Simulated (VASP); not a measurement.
Input of a VASP 6.6.1 run:

Contents of INCAR:

```
ALGO     = Normal         # electronic algorithm
EDIFF    = 1E-6           # SCF threshold, eV
ENCUT    = 520            # plane-wave cutoff, eV
GGA      = PE             # functional
ISIF     = 2              # what is computed and relaxed
ISMEAR   = -1             # smearing method
LASPH    = True           # aspherical terms in the spheres
LCHARG   = False          # write CHGCAR
LREAL    = Auto         
LUSENCCL = False        
LWAVE    = False          # write WAVECAR
NBANDS   = 126            # bands
NELECT   = 192.0        
NELM     = 100            # most SCF steps
PREC     = Accurate       # precision mode
SIGMA    = 0.01           # smearing width, eV
```

File KPOINTS:

```
k-points
0
Gamma
  2 3 2
```

The input POSCAR:

```
Si47Sb
1.0
   11.3844000000      0.0000000000      0.0000000000
   -3.7948000000      6.5727864046      0.0000000000
    0.0000000000      0.0000000000     12.7099000000
Sb Si
1 47
Direct
   -0.0007623865     -0.0006637890      0.4090981469
   -0.0023812021      0.4982032301      0.4088757664
    0.3355765226      0.0004496248      0.4086899800
    0.3381066036      0.5049637763      0.4085147267
    0.6660997250      0.0038076759      0.4081621364
    0.6633279667      0.4931681428      0.4077541151
    0.0000558615      0.0000100797      0.9074856483
    0.0003330190      0.5002652127      0.9068954753
    0.3343170889     -0.0001174070      0.9069467779
    0.3344786324      0.5017235442      0.9072317277
    0.6655043720     -0.0002544412      0.9067626602
    0.6653500424      0.4983698391      0.9068380771
   -0.0001276691     -0.0000339615      0.0931287278
   -0.0008705073      0.4993009827      0.0908603007
    0.3349529386      0.0006574526      0.0914929505
    0.3351785384      0.5019989975      0.0917956554
    0.6655774717      0.0006477830      0.0913056193
    0.6652737424      0.4975183133      0.0913964336
    0.0001857379      0.0000052484      0.6102285409
    0.0015422654      0.5011493245      0.5939311839
    0.3330976513     -0.0010083439      0.5934045371
    0.3333592386      0.5008850156      0.5933290921
    0.6662134642     -0.0008476993      0.5929375827
    0.6657322998      0.4997647021      0.5926330965
    0.1209515831      0.3592376033      0.3377678850
    0.1198098770      0.8212795757      0.3374338022
    0.4424521969      0.3304923404      0.3422553218
    0.4462082700      0.8361677678      0.3430369683
    0.7779324870      0.3339283338      0.3412054011
    0.7590185589      0.8188777493      0.3372231788
    0.2234775329      0.1677228709      0.8460206575
    0.2224480178      0.6667269076      0.8440064274
    0.5554854062      0.1665561976      0.8423370396
    0.5559641344      0.6669999465      0.8431908402
    0.8880816014      0.1668288556      0.8456608972
    0.8879219870      0.6651475440      0.8455810104
    0.1123723331      0.3359128122      0.1526267547
    0.1122254988      0.8325639933      0.1523949232
    0.4438746207      0.3326702806      0.1559494786
    0.4447306767      0.8338505241      0.1566161792
    0.7777026108      0.3333359815      0.1550730084
    0.7757400969      0.8317755353      0.1522080386
    0.2267061053      0.1701249993      0.6598987643
    0.2229655726      0.6671461859      0.6577552729
    0.5555695222      0.1666269855      0.6560915683
    0.5554150912      0.6665752908      0.6568240387
    0.8865868666      0.1694708092      0.6596634833
    0.8862379350      0.6600176063      0.6594801017
```

Potentials or basis: VASP PAW PBE potentials, release 64 (Sb, Si).

The run is started by

```bash
$ cat potpaw_PBE.64/Sb/POTCAR potpaw_PBE.64/Si/POTCAR > POTCAR
$ mpirun -np 1 vasp_std > vasp.out
```

Q: What does it give for the largest force?

A: 0.041 eV/Å.

Forces in eV/Å, atoms in the order of the input:
```
Sb  -0.002  0.006  0.018
Si  -0.001 -0.004 -0.001
Si   0.005  0.002 -0.001
Si  -0.001  0.000 -0.002
Si  -0.002  0.003  0.002
Si   0.000  0.003  0.003
Si  -0.001  0.000 -0.001
Si  -0.001 -0.002 -0.002
Si  -0.003 -0.001 -0.002
Si   0.001  0.000 -0.002
Si   0.002  0.001 -0.001
Si   0.000  0.001  0.001
Si   0.000  0.000  0.001
Si   0.000 -0.001  0.000
Si   0.001  0.004 -0.002
Si   0.001  0.000  0.000
Si   0.000  0.000  0.000
Si   0.000 -0.002  0.003
Si  -0.003  0.000  0.029
Si  -0.003  0.000  0.003
Si   0.001  0.002  0.003
Si   0.001 -0.001  0.000
Si   0.001  0.001  0.004
Si   0.002 -0.001  0.004
Si   0.001  0.036 -0.011
Si   0.026 -0.023 -0.017
Si   0.001 -0.002  0.000
Si   0.000  0.003  0.009
Si   0.000  0.000  0.001
Si  -0.028 -0.024 -0.019
Si  -0.001  0.000  0.009
Si  -0.002 -0.002  0.003
Si  -0.001 -0.001 -0.006
Si   0.001  0.002 -0.001
Si   0.003  0.003  0.003
Si   0.003  0.002  0.003
Si  -0.002 -0.003 -0.003
Si  -0.003 -0.003 -0.005
Si   0.000  0.002 -0.001
Si   0.000  0.000  0.006
Si   0.001  0.000 -0.009
Si   0.002  0.002 -0.004
Si  -0.002 -0.001  0.001
Si   0.000  0.000  0.003
Si   0.001  0.000 -0.009
Si   0.000 -0.001 -0.001
Si   0.002 -0.001 -0.002
Si   0.000  0.001 -0.006
```

Caveat: the cell carries a net charge on a neutralising background, which shifts energy and pressure.

Time and hardware: the PBE single point behind this (48 atoms in its input) took 68 s on one NVIDIA H100 GPU, with one MPI rank of Intel Xeon 8481C. The host was shared with other jobs.
